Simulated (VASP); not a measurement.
Runs of VASP 6.6.1 on ThP. The structure is that of space group F-43m (No. 216), or close to it. The cells are those of the table. 

```csv
cell,k mesh,gap on the mesh (eV),pressure (GPa)
"a = 4.483 Å, angles 60.0°, 2 atoms",8 × 8 × 8,none,(b)
"a = 4.867 Å, angles 60.0°, 2 atoms",6 × 6 × 6,none,(a)
"a = 4.484 Å, angles 60.0°, 2 atoms",6 × 6 × 6,none,0.0
"a = 4.784 Å, angles 60.0°, 2 atoms",6 × 6 × 6,none,-9.8
"a = 4.422 Å, angles 60.0°, 2 atoms",8 × 8 × 8,none,3.4
```

Alike in all rows: task single point; level LDA; potentials or basis VASP PAW LDA potentials, release 64 (Th, P); no spin polarisation; cutoff (eV) 500; smearing gaussian 0.05 eV.

Question: Estimate the missing entries.

Answer: (a) -11.2; (b) 0.1.

Caveats: spin-orbit coupling is left out, which moves the levels of the heavy elements; an odd number of electrons without spin polarisation forces a metal; a magnetic or distorted state may lie lower; the cell stands under tension (at least some runs); the cell stands under pressure (at least some runs).

A k mesh can miss the band edges, and the runs leave out spin-orbit coupling on Th.

A gap of «none» marks levels without a gap at the run's occupations.

Run times: 5 timed runs behind this (LDA single point; inputs of 2 atoms) needed 22 to 38 s of wall time each (median 26 s), on one MPI rank of Intel Xeon Platinum 8259CL (Skylake/Cascade Lake). Launch command: `mpirun -np 1 vasp_std > vasp.out`. The hosts were shared with other jobs.
